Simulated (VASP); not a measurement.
# Ta2O5 (I4/mmm) in VASP: further runs

Runs on Ta2O5. Level: LDA. Tasks: single point.

Program: VASP 6.6.1. These are calculated values, not measurements. Logs are shortened: lines on timing, memory, paths and dates and some standing lists are left out, and cuts for length are marked.

## 1. The cell of the first run

Symmetry: I4/mmm, No. 139, tetragonal system. The conventional cell has a = 5.205 Å, b = 5.205 Å, c = 10.013 Å, α = 90.00°, β = 90.00°, γ = 90.00°. Ta (site symmetry 4mm) has 5 O at 1.92 to 1.97 Å within 2.5 Å. O (site symmetry 4/mmm) has 2 Ta at 1.97 Å within 2.6 Å. Within 2.5 Å of O (site symmetry 2/m) lie 2 Ta at 1.92 Å.

## 2. Single point, LDA

File INCAR:

```
PREC = Accurate
ENCUT = 600
EDIFF = 1E-6
ISMEAR = 0
SIGMA = 0.05
LREAL = F
LASPH = T
NELM = 120
ALGO = Normal
ISIF = 2
LWAVE = F
LCHARG = F
GGA = CA
NBANDS = 35
GGA_COMPAT = F
```

File KPOINTS:

```
regular mesh
0
Gamma
  8 8 8
```

File POSCAR:

```
Ta2O5
1.0
   -2.6024691352      2.6024691352      5.0063500000
    2.6024691352     -2.6024691352      5.0063500000
    2.6024691352      2.6024691352     -5.0063500000
Ta O
2 5
Direct
    0.1963721092      0.1963721092      0.0000000000
    0.8036278908      0.8036278908      0.0000000000
    0.0000000000      0.0000000000      0.0000000000
    0.5000000000      0.0000000000      0.0000000000
    0.0000000000      0.5000000000      0.0000000000
    0.0000000000      0.0000000000      0.5000000000
    0.5000000000      0.5000000000      0.5000000000
```

Potentials or basis: VASP PAW LDA potentials, release 64 (Ta_pv, O).

On the command line:

```console
$ cat potpaw_LDA.64/Ta_pv/POTCAR potpaw_LDA.64/O/POTCAR > POTCAR
$ mpirun -np 1 vasp_std > vasp.out
```

OUTCAR:

```text
PREC = Accurate
   ENCUT = 600
   EDIFF = 1E-6
   ISMEAR = 0
   LREAL = F
   LASPH = T
   NELM = 120
   ISIF = 2
   GGA = CA

 ion  position               nearest neighbor table
   1  0.196  0.196  0.000-   4 1.92   5 1.92   7 1.92   6 1.92   3 1.97
   2  0.804  0.804  0.000-   4 1.92   5 1.92   6 1.92   7 1.92   3 1.97
   3  0.000  0.000  0.000-   1 1.97   2 1.97
   4  0.500  0.000  0.000-   1 1.92   2 1.92
   5  0.000  0.500  0.000-   1 1.92   2 1.92
   6  0.000  0.000  0.500-   1 1.92   2 1.92
   7  0.500  0.500  0.500-   2 1.92   1 1.92

  LATTYP: Found a body centered tetragonal cell.
 ALAT       =     5.2049382704
 C/A-ratio  =     1.9236923629

  Lattice vectors:

 A1 = (  -2.6024691352,   2.6024691352,   5.0063500000)
 A2 = (   2.6024691352,  -2.6024691352,   5.0063500000)
 A3 = (   2.6024691352,   2.6024691352,  -5.0063500000)

Analysis of symmetry for initial positions (statically):
=====================================================================
 Subroutine PRICEL returns:
 Original cell was already a primitive cell.

 Routine SETGRP: Setting up the symmetry group for a
 body centered tetragonal supercell.

 Subroutine GETGRP returns: Found 16 space group operations
 (whereof 16 operations were pure point group operations)
 out of a pool of 16 trial point group operations.

The static configuration has the point symmetry D_4h.

Analysis of symmetry for dynamics (positions and initial velocities):
=====================================================================
 Subroutine PRICEL returns:
 Original cell was already a primitive cell.

 Routine SETGRP: Setting up the symmetry group for a
 body centered tetragonal supercell.

 Subroutine GETGRP returns: Found 16 space group operations
 (whereof 16 operations were pure point group operations)
 out of a pool of 16 trial point group operations.

The dynamic configuration has the point symmetry D_4h.

 Subroutine INISYM returns: Found 16 space group operations
 (whereof 16 operations are pure point group operations),
 and found     1 'primitive' translations

----------------------------------------------------------------------------------------

                                     Primitive cell

  volume of cell :     135.6289

  direct lattice vectors                    reciprocal lattice vectors
    -2.602469135  2.602469135  5.006350000     0.000000000  0.192125237  0.099873161
     2.602469135 -2.602469135  5.006350000     0.192125237  0.000000000  0.099873161
     2.602469135  2.602469135 -5.006350000     0.192125237  0.192125237  0.000000000
[... 101 lines left out ...]
   ISYM   =      2    0-nonsym 1-usesym 2-fastsym
   POTIM  = 0.5000    time-step for ionic-motion
   TEBEG  =    0.0;   TEEND  =   0.0 temperature during run
   PSTRESS=    0.0 pullay stress
   NELECT =      52.0000    total number of electrons
   NUPDOWN=      -1.0000    fix difference up-down
   EMIN   =  10.00;   EMAX   =-10.00  energy-range for DOS
   EFERMI =   0.00;   METHOD = LEGACY
   ISMEAR =     0;   SIGMA  =   0.05  broadening in eV -4-tet -1-fermi 0-gaus
   EFERMI_NEDOS =   21; number of points for ismear=-14 and -15
   IALGO  =     38    algorithm
   IMIX   =      4    mixing-type and parameters
     AMIX     =   0.40;   BMIX     =  1.00
     AMIX_MAG =   1.60;   BMIX_MAG =  1.00
  volume/ion in A,a.u.               =      19.38       130.75
  Fermi-wavevector in a.u.,A,eV,Ry     =   1.189301  2.247453 19.244585  1.414437
  Thomas-Fermi vector in A             =   2.325411
   LORBIT       =      0    0 simple, 1 ext, 2 COOP (PROOUT), +10 PAW based schemes
   GGA     = CA    functional components
   LHFCALC =     F    Hartree Fock is set to
   AEXX    =    0.0000 exact exchange contribution
   IVDW    =     0    specifies the selected vdW correction
   LEPSILON=     F    determine dielectric tensor
   LRPA    =     F    only Hartree local field effects (RPA)
 non-spin polarized calculation
 Gauss-broadening in eV      SIGMA  =   0.05
  energy-cutoff  :      600.00
  volume of cell :      135.63
 maximum number of plane-waves:      4571
 NGX is ok and might be reduce to    50

 number of electron      51.9999992 magnetization

 Free energy of the ion-electron system (eV)
  ---------------------------------------------------
  ext. energy  EPLUGINS =         0.00000000
  ---------------------------------------------------
  free energy    TOTEN  =       -72.67041108 eV

  energy without entropy =      -72.67041108  energy(sigma->0) =      -72.67041108

 E-fermi :  -0.2489     XC(G=0):  -8.4633

 val. band max:       -0.5222229692   @ k =  -0.1250  -0.1250   0.1250
 cond. band min:       0.9596369887   @ k =   0.0000   0.0000   0.0000
 fundamental gap:      1.4818599579
 Fermi energy:        -0.2488918939

 k-point     1 :       0.0000    0.0000    0.0000
  band No.  band energies     occupation
      1     -35.5502      2.00000
      2     -35.4827      2.00000
      3     -35.4662      2.00000
      4     -35.4662      2.00000
      5     -35.3470      2.00000
      6     -35.3470      2.00000
[... 901 lines left out ...]
     34       4.8975      0.00000
     35       5.8401      0.00000

 [... further k-points ...]

------------------------ aborting loop because EDIFF is reached ----------------------------------------

  FORCE on cell =-STRESS in cart. coord.  units (eV):
  Direction    XX          YY          ZZ          XY          YZ          ZX
  --------------------------------------------------------------------------------------
  -------------------------------------------------------------------------------------
  Total       -1.3995792     -1.3995792     -9.4938551      0.0000000      0.0000000      0.0000000
  in kB      -16.5331529    -16.5331529   -112.1503949      0.0000000      0.0000000      0.0000000
  external PRESSURE =     -48.4055669 kB  Pullay stress =       0.0000000 kB

 VOLUME and BASIS-vectors are now :
 -----------------------------------------------------------------------------
  energy-cutoff  :      600.00
  volume of cell :      135.63
      direct lattice vectors                 reciprocal lattice vectors
    -2.602469135  2.602469135  5.006350000     0.000000000  0.192125237  0.099873161
     2.602469135 -2.602469135  5.006350000     0.192125237  0.000000000  0.099873161
     2.602469135  2.602469135 -5.006350000     0.192125237  0.192125237  0.000000000

 POSITION                                       TOTAL-FORCE (eV/Angst)
 -----------------------------------------------------------------------------------
      0.00000      0.00000      1.96622        -0.000000     -0.000000     -1.988290
      0.00000      0.00000      8.04648         0.000000      0.000000      1.988290
      0.00000      0.00000      0.00000         0.000000      0.000000      0.000000
     -1.30123      1.30123      2.50318         0.000000      0.000000      0.000000
      1.30123     -1.30123      2.50318         0.000000      0.000000      0.000000
      1.30123      1.30123     -2.50318         0.000000      0.000000      0.000000
      1.30123      1.30123      2.50318         0.000000      0.000000      0.000000
 -----------------------------------------------------------------------------------
    total drift:                               -0.000000     -0.000000      0.000000

  FREE ENERGIE OF THE ION-ELECTRON SYSTEM (eV)
  ---------------------------------------------------
  free  energy   TOTEN  =       -72.6704110811 eV

  energy  without entropy=      -72.6704110811  energy(sigma->0) =      -72.67041108
```

stdout:

```text
POSCAR found type information on POSCAR TaO
 POSCAR found :  2 types and       7 ions
 scaLAPACK will be used
 LDA part: xc-table for (Slater(with rela. corr.)+CA(PZ))
 , standard interpolation
 POSCAR, INCAR and KPOINTS ok, starting setup
 FFT: planning ... GRIDC
 FFT: planning ... GRID_SOFT
 FFT: planning ... GRID
 WAVECAR not read
 entering main loop
```

Wall time 15 min (1 thread of Oxide Virtual Turin-like, shared host); peak memory 0.41 GiB.

What came out:

| Quantity | Value |
| --- | --- |
| Free energy | -72.6704 eV |
| Pressure | -4.8 GPa |
| Largest force | 1.988 eV/Å |
| Band gap on the k mesh | 1.48 eV |

Forces on the atoms (eV/Å):
```
Ta   0.000  0.000 -1.988
Ta   0.000  0.000  1.988
O    0.000  0.000  0.000
O    0.000  0.000  0.000
O    0.000  0.000  0.000
O    0.000  0.000  0.000
O    0.000  0.000  0.000
```

Caveat: the stress differs along the axes, from -11 to -2 GPa; spin-orbit coupling is left out, which moves the levels of the heavy elements; forces of over 1 eV/Å act on the atoms, so gaps and moduli don't describe the material at rest. A k mesh can miss the band edges.

## 3. Single point, LDA

This run uses another cell than the first one, of 19.54 Å³/atom.

INCAR, as its differences from that of step 2:

```diff
@@ -12,3 +12,2 @@
 LCHARG = F
-GGA = CA
 NBANDS = 35
```

KPOINTS is that of step 2.

POSCAR, as its differences from that of step 2:

```diff
@@ -2,5 +2,5 @@
 1.0
-   -2.6024691352      2.6024691352      5.0063500000
-    2.6024691352     -2.6024691352      5.0063500000
-    2.6024691352      2.6024691352     -5.0063500000
+   -2.7239000000      2.7239000000      4.6090000000
+    2.7239000000     -2.7239000000      4.6090000000
+    2.7239000000      2.7239000000     -4.6090000000
 Ta O
```

Potentials or basis: VASP PAW LDA potentials, release 64 (Ta_pv, O).

On the command line:

```console
$ cat potpaw_LDA.64/Ta_pv/POTCAR potpaw_LDA.64/O/POTCAR > POTCAR
$ mpirun -np 1 vasp_std > vasp.out
```

Wall time 9.4 min (1 thread of Oxide Virtual Turin-like, shared host); peak memory 0.4 GiB.

The run converged. Its results:

| Quantity | Value |
| --- | --- |
| Free energy | -72.1411 eV |
| Pressure | -9.4 GPa |
| Largest force | 4.174 eV/Å |
| Band gap on the k mesh | 1.39 eV |

Forces in eV/Å, atoms in the order of the input:
```
Ta   0.000  0.000  4.174
Ta   0.000  0.000 -4.174
O    0.000  0.000  0.000
O    0.000  0.000  0.000
O    0.000  0.000  0.000
O    0.000  0.000  0.000
O    0.000  0.000  0.000
```

Stress tensor (GPa, compression positive):
```
-17.38   0.00   0.00
  0.00 -17.38   0.00
  0.00   0.00   6.70
```

Levels at points of the mesh, in eV from the valence-band top:
```tsv
k point	band 24	band 25	band 26	band 27	band 28	band 29
(0.00, 0.00, 0.00)	-1.06	-1.06	0.00	1.39	1.56	1.56
(0.50, 0.00, 0.00)	-1.90	-0.73	-0.72	2.59	3.11	3.61
(0.50, 0.50, 0.00)	-1.98	-1.97	-1.94	1.62	3.68	3.83
(0.50, 0.50, 0.50)	-1.10	-1.10	0.00	1.55	3.73	3.73
```

Caveat: the stress differs along the axes, from -17 to 7 GPa; spin-orbit coupling is left out, which moves the levels of the heavy elements; forces of over 1 eV/Å act on the atoms, so gaps and moduli don't describe the material at rest. A k mesh can miss the band edges.

## 4. Single point, LDA

This run uses another cell than the first one, of 19.65 Å³/atom.

File INCAR:

```
SYSTEM = Ta2O5
ALGO = Normal
EDIFF = 1E-6
ENCUT = 600
GGA_COMPAT = .False.
ISIF = 2
ISMEAR = 0
LASPH = .True.
LCHARG = .True.
LELF = .True.
LREAL = .False.
LVHAR = .True.
LWAVE = .False.
NBANDS = 35
NELM = 120
PREC = Accurate
SIGMA = 0.05
```

File KPOINTS:

```
k-points
0
Gamma
  8 8 8
  0 0 0
```

POSCAR, as its differences from that of step 3:

```diff
@@ -2,5 +2,5 @@
 1.0
-   -2.7239000000      2.7239000000      4.6090000000
-    2.7239000000     -2.7239000000      4.6090000000
-    2.7239000000      2.7239000000     -4.6090000000
+   -2.6632000000      2.6632000000      4.8474000000
+    2.6632000000     -2.6632000000      4.8474000000
+    2.6632000000      2.6632000000     -4.8474000000
 Ta O
```

On the command line:

```console
$ cat potpaw_LDA.64/Ta_pv/POTCAR potpaw_LDA.64/O/POTCAR > POTCAR
$ mpirun -np 1 vasp_std > vasp.out
```

Run time: 10 min. Hardware: 1 thread of Oxide Virtual Turin-like, shared host; peak memory 0.42 GiB.

The run converged. Its results:

```
Free energy            : -72.6755 eV
Pressure               : -8.9 GPa
Largest force          : 0.376 eV/Å
Band gap on the k mesh : 1.44 eV
```

Forces in eV/Å, atoms in the order of the input:
```
Ta   0.000  0.000  0.376
Ta   0.000  0.000 -0.376
O    0.000  0.000  0.000
O    0.000  0.000  0.000
O    0.000  0.000  0.000
O    0.000  0.000  0.000
O    0.000  0.000  0.000
```

Stress tensor (GPa, compression positive):
```
-10.32   0.00   0.00
  0.00 -10.32   0.00
  0.00   0.00  -6.06
```

Levels at points of the mesh, in eV from the valence-band top:
```csv
k point,band 22,band 23,band 24,band 25,band 26,band 27,band 28,band 29,band 30,band 31
"(0.00, 0.00, 0.00)",-1.96,-1.41,-1.14,-1.14,0.00,1.44,1.72,1.72,2.39,3.95
"(0.50, 0.00, 0.00)",-2.62,-2.58,-2.00,-0.79,-0.77,2.73,3.36,3.78,3.79,4.26
"(0.50, 0.50, 0.00)",-2.34,-2.21,-2.14,-2.12,-2.00,1.76,3.60,3.66,4.32,4.40
"(0.50, 0.50, 0.50)",-2.26,-1.45,-1.19,-1.19,0.00,1.56,3.53,3.53,4.49,4.70
```

Caveat: the cell stands under tension; spin-orbit coupling is left out, which moves the levels of the heavy elements.

## 5. Summary

```csv
cell,gap on the mesh (eV),pressure (GPa),largest force (eV/Å)
"a = 6.214 Å, angles 130.5, 130.5, 72.6°, 7 atoms",1.48,-4.8,1.99
"a = 6.007 Å, angles 126.1, 126.1, 79.8°, 7 atoms",1.39,-9.4,4.17
"a = 6.139 Å, angles 128.6, 128.6, 75.7°, 7 atoms",1.44,-8.9,0.38
```

Alike in all rows: task single point; level LDA; potentials or basis VASP PAW LDA potentials, release 64 (Ta_pv, O); no spin polarisation; k mesh 8 × 8 × 8; cutoff (eV) 600; smearing gaussian 0.05 eV.

Caveats: spin-orbit coupling is left out, which moves the levels of the heavy elements; forces of over 1 eV/Å act on the atoms, so gaps and moduli don't describe the material at rest (at least some runs); the stress differs along the axes, from -11 to -2 GPa (at least some runs); the stress differs along the axes, from -17 to 7 GPa (at least some runs); the cell stands under tension (at least some runs).

Absolute energies hang on the potentials; compare differences alone.
